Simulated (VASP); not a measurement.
# LiBr: single point with PBE+D4

Crystal: LiBr.

```
Li Br
1.0
     0.00000    2.75065    2.75065
     2.75065    0.00000    2.75065
     2.75065    2.75065    0.00000
Li Br
1 1
Cartesian
  0.0000 0.0000 0.0000
  2.7919 2.7506 2.7919
```

```
Program             : VASP 6.6.1
Task                : single point
Functional          : PBE
Dispersion          : D4
Potentials or basis : VASP PAW PBE potentials, release 64 (Li_sv, Br)
Cutoff              : 750 eV
k mesh              : 4 × 4 × 4
Occupations         : gaussian, width 0.01 eV
Spin                : no spin polarisation
```

```json
{
 "Pressure": "-0.9 GPa",
 "Largest force": "0.027 eV/Å",
 "Band gap on the k mesh": "4.94 eV, direct",
 "Dispersion energy per atom": "-0.145 eV"
}
```

Forces in eV/Å, atoms in the order of the input:
```
Li   0.019  0.000  0.019
Br  -0.019  0.000 -0.019
```

Levels at points of the mesh, in eV from the valence-band top:
```csv
k point,band 3,band 4,band 5,band 6,band 7,band 8
"(0.00, 0.00, 0.00)",0.00,0.00,0.00,4.94,10.48,10.48
"(0.50, 0.00, 0.00)",-2.88,-0.26,-0.26,5.62,8.10,8.11
"(0.00, 0.50, 0.00)",-2.88,-0.27,-0.26,5.62,8.10,8.10
"(0.50, 0.50, 0.00)",-2.88,-1.14,-1.14,6.24,7.11,11.63
"(0.50, 0.00, 0.50)",-2.88,-1.14,-1.14,6.24,7.10,11.62
```

It took 27 s on 1 thread of AMD EPYC 7R43 64-Core Processor (Zen 3), with other jobs on the host, peak memory 0.17 GiB.

Caveat: the k points lie up to 0.49 Å⁻¹ apart. A hybrid or GW would open this gap; PBE tends to underestimate it.
